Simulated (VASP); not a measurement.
Wanted: the native input for a VASP 6.6.1 run.

- Task: single point
- Functional: LDA
- Potentials or basis: VASP PAW LDA potentials, release 64 (As, Ru_pv)
- Cutoff: 500 eV
- k mesh: 5 × 8 × 5
- Occupations: fermi-dirac, width 0.1 eV
- Spin: no spin polarisation
- Dipole correction: no
- Further INCAR settings: ALGO = Normal; EDIFF = 1e-06; NBANDS = 48

The structure of AsRu lies in POSCAR:

```
AsRu
1.0
    5.8069265677      0.0000000000      0.0000000000
    0.0000000000      3.3867671480      0.0000000000
    0.0000000000      0.0000000000      6.4524990956
As Ru
4 4
Direct
    0.6962201500      0.2500000000      0.0699048100
    0.3037798500      0.7500000000      0.9300951900
    0.1962201500      0.2500000000      0.4300951900
    0.8037798500      0.7500000000      0.5699048100
    0.4945708900      0.2500000000      0.7044635600
    0.5054291100      0.7500000000      0.2955364400
    0.9945708900      0.2500000000      0.7955364400
    0.0054291100      0.7500000000      0.2044635600
```

These files were run (other wordings do the same):

INCAR

```
PREC = Accurate
ENCUT = 500
EDIFF = 1E-6
ISMEAR = -1
SIGMA = 0.1
LREAL = F
LASPH = T
NELM = 120
ALGO = Normal
ISIF = 2
LWAVE = F
LCHARG = T
GGA = CA
LELF = T
LVHAR = T
NBANDS = 48
GGA_COMPAT = F
```

KPOINTS

```
Automatic mesh
0
Gamma
  5 8 5
```

Potentials or basis: VASP PAW LDA potentials, release 64 (As, Ru_pv).

Run with:

```sh
$ cat potpaw_LDA.64/As/POTCAR potpaw_LDA.64/Ru_pv/POTCAR > POTCAR
$ mpirun -np 1 vasp_std > vasp.out
```

Results of the run:

```
Pressure               : -14.0 GPa
Largest force          : 0.223 eV/Å
Band gap on the k mesh : zero (bands 38 and 39 overlap by 0.34 eV)
```

Caveat: the cell stands under tension.

Run time: 5.7 min on 1 thread of Oxide Virtual Turin-like Processor, with other jobs on the host, peak memory 0.28 GiB.
